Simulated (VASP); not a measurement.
# Sm4TaI (P4/mmm) in VASP: relaxation of cell and atoms with PBE

Aim: the relaxation of cell and atoms of Sm4TaI with PBE.

Everything below comes from runs of VASP 6.6.1. Logs are shortened: lines on timing, memory, paths and dates and some standing lists are left out, and cuts for length are marked.

### Step 1. The cell of the first run

The structure is tetragonal, space group P4/mmm (No. 123). Conventional cell: a = 5.272 Å, b = 5.272 Å, c = 7.306 Å, α = 90.00°, β = 90.00°, γ = 90.00°. Sm (site symmetry 2mm) has 2 Ta at 3.12 Å and 2 I at 3.29 Å and 6 Sm at 3.35 to 3.95 Å within 4.1 Å. Within 4.1 Å of Ta (site symmetry 4/mmm) lie 8 Sm at 3.12 Å and 2 I at 3.65 Å. I (site symmetry 4/mmm) has 8 Sm at 3.29 Å and 2 Ta at 3.65 Å within 4.3 Å.

The cell was generated, and may not be a known phase.

### Step 2. Relaxation of cell and atoms, PBE

Contents of INCAR:

```
PREC     = Accurate       # precision mode
ENCUT    = 500            # plane-wave cutoff, eV
EDIFF    = 1E-7           # SCF threshold, eV
ISMEAR   = 0              # smearing method
SIGMA    = 0.1            # smearing width, eV
LREAL    = F              # projectors in reciprocal space
LASPH    = T              # aspherical terms in the spheres
NELM     = 200            # most SCF steps
ALGO     = Normal         # electronic algorithm
ISIF     = 3              # what is computed and relaxed
LWAVE    = F              # write WAVECAR
LCHARG   = F              # write CHGCAR
GGA      = PE             # functional
IBRION   = 2              # ionic algorithm
NSW      = 100            # ionic steps
EDIFFG   = -0.01          # ionic threshold
GGA_COMPAT= F            
NELMIN   = 4            
LMAXMIX  = 6              # l up to which the mixer works
```

Contents of KPOINTS:

```
regular mesh
0
Gamma
  8 8 6
```

Contents of POSCAR:

```
Sm4TaI
1.0
    5.2720959198      0.0000000000      0.0000000000
    0.0000000000      5.2720959198      0.0000000000
    0.0000000000      0.0000000000      7.3056568821
Sm Ta I
4 1 1
Direct
    0.0000000000      0.5000000000      0.2295112797
    0.5000000000      0.0000000000      0.2295112797
    0.0000000000      0.5000000000      0.7704887203
    0.5000000000      0.0000000000      0.7704887203
    0.5000000000      0.5000000000      0.0000000000
    0.5000000000      0.5000000000      0.5000000000
```

Potentials or basis: VASP PAW PBE potentials, release 64 (Sm_3, Ta_pv, I), 4f in core.

Run with:

```bash
$ cat potpaw_PBE.64/Sm_3/POTCAR potpaw_PBE.64/Ta_pv/POTCAR potpaw_PBE.64/I/POTCAR > POTCAR
$ mpirun -np 1 vasp_std > vasp.out
```

OUTCAR:

```text
PREC = Accurate
   ENCUT = 500
   EDIFF = 1E-7
   ISMEAR = 0
   LREAL = F
   LASPH = T
   NELM = 200
   ISIF = 3
   GGA = PE
   IBRION = 2
   NSW = 100
   EDIFFG = -0.01
   NELMIN = 4

 ion  position               nearest neighbor table
   1  0.000  0.500  0.230-   5 3.12   5 3.12   6 3.29   6 3.29   3 3.35   2 3.73   2 3.73   2 3.73
                             2 3.73
   2  0.500  0.000  0.230-   5 3.12   5 3.12   6 3.29   6 3.29   4 3.35   1 3.73   1 3.73   1 3.73
                             1 3.73
   3  0.000  0.500  0.770-   5 3.12   5 3.12   6 3.29   6 3.29   1 3.35   4 3.73   4 3.73   4 3.73
                             4 3.73
   4  0.500  0.000  0.770-   5 3.12   5 3.12   6 3.29   6 3.29   2 3.35   3 3.73   3 3.73   3 3.73
                             3 3.73
   5  0.500  0.500  0.000-   1 3.12   2 3.12   3 3.12   4 3.12   2 3.12   4 3.12   1 3.12   3 3.12

   6  0.500  0.500  0.500-   1 3.29   2 3.29   3 3.29   4 3.29   2 3.29   4 3.29   1 3.29   3 3.29

  LATTYP: Found a simple tetragonal cell.
 ALAT       =     5.2720959198
 C/A-ratio  =     1.3857215410

  Lattice vectors:

 A1 = (   5.2720959198,   0.0000000000,   0.0000000000)
 A2 = (   0.0000000000,   5.2720959198,   0.0000000000)
 A3 = (   0.0000000000,   0.0000000000,   7.3056568821)

Analysis of symmetry for initial positions (statically):
=====================================================================
 Subroutine PRICEL returns:
 Original cell was already a primitive cell.

 Routine SETGRP: Setting up the symmetry group for a
 simple tetragonal supercell.

 Subroutine GETGRP returns: Found 16 space group operations
 (whereof 16 operations were pure point group operations)
 out of a pool of 16 trial point group operations.

The static configuration has the point symmetry D_4h.

Analysis of symmetry for dynamics (positions and initial velocities):
=====================================================================
 Subroutine PRICEL returns:
 Original cell was already a primitive cell.

 Routine SETGRP: Setting up the symmetry group for a
 simple tetragonal supercell.

 Subroutine GETGRP returns: Found 16 space group operations
 (whereof 16 operations were pure point group operations)
 out of a pool of 16 trial point group operations.

The dynamic configuration has the point symmetry D_4h.

 Subroutine INISYM returns: Found 16 space group operations
 (whereof 16 operations are pure point group operations),
[... 110 lines left out ...]
   ISIF   =      3    stress and relaxation
   ISYM   =      2    0-nonsym 1-usesym 2-fastsym
   POTIM  = 0.5000    time-step for ionic-motion
   TEBEG  =    0.0;   TEEND  =   0.0 temperature during run
   PSTRESS=    0.0 pullay stress
   NELECT =      62.0000    total number of electrons
   NUPDOWN=      -1.0000    fix difference up-down
   EMIN   =  10.00;   EMAX   =-10.00  energy-range for DOS
   EFERMI =   0.00;   METHOD = LEGACY
   ISMEAR =     0;   SIGMA  =   0.10  broadening in eV -4-tet -1-fermi 0-gaus
   EFERMI_NEDOS =   21; number of points for ismear=-14 and -15
   IALGO  =     38    algorithm
   IMIX   =      4    mixing-type and parameters
     AMIX     =   0.40;   BMIX     =  1.00
     AMIX_MAG =   1.60;   BMIX_MAG =  1.00
  volume/ion in A,a.u.               =      33.84       228.39
  Fermi-wavevector in a.u.,A,eV,Ry     =   1.102377  2.083190 16.534273  1.215235
  Thomas-Fermi vector in A             =   2.238819
   LORBIT       =      0    0 simple, 1 ext, 2 COOP (PROOUT), +10 PAW based schemes
   GGA     = PE    functional components
   LHFCALC =     F    Hartree Fock is set to
   AEXX    =    0.0000 exact exchange contribution
   IVDW    =     0    specifies the selected vdW correction
   LEPSILON=     F    determine dielectric tensor
   LRPA    =     F    only Hartree local field effects (RPA)
 conjugate gradient relaxation of ions
 non-spin polarized calculation
 Gauss-broadening in eV      SIGMA  =   0.10
  energy-cutoff  :      500.00
  volume of cell :      203.06
 maximum number of plane-waves:      5199
 NGX is ok and might be reduce to    40

--------------------------------------- Ionic step        1  -------------------------------------------

 number of electron      62.0000000 magnetization

 Free energy of the ion-electron system (eV)
  ---------------------------------------------------
  ext. energy  EPLUGINS =         0.00000000
  ---------------------------------------------------
  free energy    TOTEN  =       -29.91073239 eV

  energy without entropy =      -29.87791558  energy(sigma->0) =      -29.89432399

------------------------ aborting loop because EDIFF is reached ----------------------------------------

  FORCE on cell =-STRESS in cart. coord.  units (eV):
  Direction    XX          YY          ZZ          XY          YZ          ZX
  --------------------------------------------------------------------------------------
  -------------------------------------------------------------------------------------
  Total        0.2052671      0.2052671      0.5219309      0.0000000      0.0000000      0.0000000
  in kB        1.6195858      1.6195858      4.1181080      0.0000000      0.0000000      0.0000000
  external PRESSURE =       2.4524266 kB  Pullay stress =       0.0000000 kB
[... 147 lines left out ...]
--------------------------------------- Ionic step        5  -------------------------------------------

 number of electron      61.9999999 magnetization

 Free energy of the ion-electron system (eV)
  ---------------------------------------------------
  ext. energy  EPLUGINS =         0.00000000
  ---------------------------------------------------
  free energy    TOTEN  =       -29.91330498 eV

  energy without entropy =      -29.88117643  energy(sigma->0) =      -29.89724071

 E-fermi :   3.4806     XC(G=0):  -9.4736

 val. band max:        3.4801627038   @ k =   0.1250   0.1250   0.0000
 cond. band min:       3.4913031060   @ k =   0.5000   0.2500   0.3333
 fundamental gap:      0.0111404022
 Fermi energy:         3.4806188913

 k-point     1 :       0.0000    0.0000    0.0000
  band No.  band energies     occupation
      1     -37.7425      2.00000
      2     -37.7040      2.00000
      3     -37.6979      2.00000
      4     -37.6592      2.00000
      5     -30.4798      2.00000
      6     -30.2060      2.00000
[... 949 lines left out ...]
     36       4.6900      0.00000
     37       4.9965      0.00000

 [... further k-points ...]

------------------------ aborting loop because EDIFF is reached ----------------------------------------

  FORCE on cell =-STRESS in cart. coord.  units (eV):
  Direction    XX          YY          ZZ          XY          YZ          ZX
  --------------------------------------------------------------------------------------
  -------------------------------------------------------------------------------------
  Total        0.0248404      0.0248404     -0.0398437      0.0000000      0.0000000      0.0000000
  in kB        0.1951828      0.1951828     -0.3130704      0.0000000      0.0000000      0.0000000
  external PRESSURE =       0.0257651 kB  Pullay stress =       0.0000000 kB
[... 21 lines left out ...]
  FREE ENERGIE OF THE ION-ELECTRON SYSTEM (eV)
  ---------------------------------------------------
  free  energy   TOTEN  =       -29.9133049822 eV

  energy  without entropy=      -29.8811764309  energy(sigma->0) =      -29.89724071

 reached required accuracy - stopping structural energy minimisation
```

OSZICAR:

```text
N       E                     dE             d eps       ncg     rms          rms(c)
DAV:   1     0.597504876992E+03    0.59750E+03   -0.30534E+04  4528   0.148E+03
DAV:   2    -0.452403701322E+01   -0.60203E+03   -0.59194E+03  4777   0.408E+02
DAV:   3    -0.313233111389E+02   -0.26799E+02   -0.25663E+02  5827   0.734E+01
[... 49 lines left out ...]
DAV:   4    -0.299132949740E+02    0.11842E-03   -0.58850E-04  5314   0.111E-01    0.204E-02
DAV:   5    -0.299132989079E+02   -0.39339E-05   -0.20045E-05  5292   0.179E-02    0.188E-02
DAV:   6    -0.299133022241E+02   -0.33161E-05   -0.40683E-06  5502   0.668E-03    0.642E-03
DAV:   7    -0.299133049444E+02   -0.27203E-05   -0.64628E-07  5442   0.421E-03    0.301E-03
DAV:   8    -0.299133049822E+02   -0.37847E-07   -0.14308E-07  3196   0.151E-03
   5 F= -.29913305E+02 E0= -.29897241E+02  d E =-.507748E-03
```

CONTCAR:

```text
Sm4TaI
   1.00000000000000
     5.2707251890009719    0.0000000000000000    0.0000000000000000
     0.0000000000000000    5.2707251890009719    0.0000000000000000
     0.0000000000000000   -0.0000000000000000    7.3398602308571066
  Sm              Ta              I
     4     1     1
Direct
     0.0000000000000000    0.5000000000000000    0.2305884481200491
     0.5000000000000000    0.0000000000000000    0.2305884481200491
     0.0000000000000000    0.5000000000000000    0.7694115518799508
     0.5000000000000000    0.0000000000000000    0.7694115518799508
     0.5000000000000000    0.5000000000000000    0.0000000000000000
     0.5000000000000000    0.5000000000000000    0.5000000000000000

  0.00000000E+00  0.00000000E+00  0.00000000E+00
  0.00000000E+00  0.00000000E+00  0.00000000E+00
  0.00000000E+00  0.00000000E+00  0.00000000E+00
  0.00000000E+00  0.00000000E+00  0.00000000E+00
  0.00000000E+00  0.00000000E+00  0.00000000E+00
  0.00000000E+00  0.00000000E+00  0.00000000E+00
```

It took 24 min on 1 thread of Intel Xeon Platinum 8375C at 2.90GHz (Ice Lake), shared host; peak memory 0.58 GiB.

What came out:

```
Free energy                           : -29.9133 eV
Relaxed volume                        : 33.98 Å³/atom
Relaxed cell                          : a = 5.271 Å, b = 5.271 Å, c = 7.340 Å, α = 90.00°, β = 90.00°, γ = 90.00°
Space group after relaxing (to 0.1 Å) : P4/mmm (No. 123)
Energy gained by relaxing             : 0.4 meV/atom
Ionic steps                           : 5
Pressure after relaxing               : 0.0 GPa
Largest force after relaxing          : 0.006 eV/Å
Band gap on the k mesh                : zero (bands 31 and 32 overlap by 0.54 eV)
```

Forces on the atoms (eV/Å):
```
Sm   0.000  0.000  0.006
Sm   0.000  0.000  0.006
Sm   0.000  0.000 -0.006
Sm   0.000  0.000 -0.006
Ta   0.000  0.000  0.000
I    0.000  0.000  0.000
```

Step by step:
| step | energy change (eV) | largest force (eV/Å) | pressure (GPa) | volume (Å³) |
| --- | --- | --- | --- | --- |
| 1 | 0.0000 | 0.0905 | 0.25 | 203.06 |
| 2 | -0.0021 | 0.0288 | -0.11 | 204.59 |
| 3 | -0.0021 | 0.0332 | -0.09 | 204.48 |
| 4 | -0.0025 | 0.0175 | -0.04 | 204.15 |
| 5 | -0.0026 | 0.0056 | 0.00 | 203.91 |

Final structure:
```
Sm Ta I
1.0
     5.27073    0.00000    0.00000
     0.00000    5.27073    0.00000
     0.00000    0.00000    7.33986
Sm Ta I
4 1 1
Direct
  0.00000 0.50000 0.23059
  0.50000 0.00000 0.23059
  0.00000 0.50000 0.76941
  0.50000 0.00000 0.76941
  0.50000 0.50000 0.00000
  0.50000 0.50000 0.50000
```

Caveat: spin-orbit coupling is left out, which moves the levels of the heavy elements; the 4f electrons are frozen in the core, so they carry no moment and show no levels; the run has no spin polarisation.
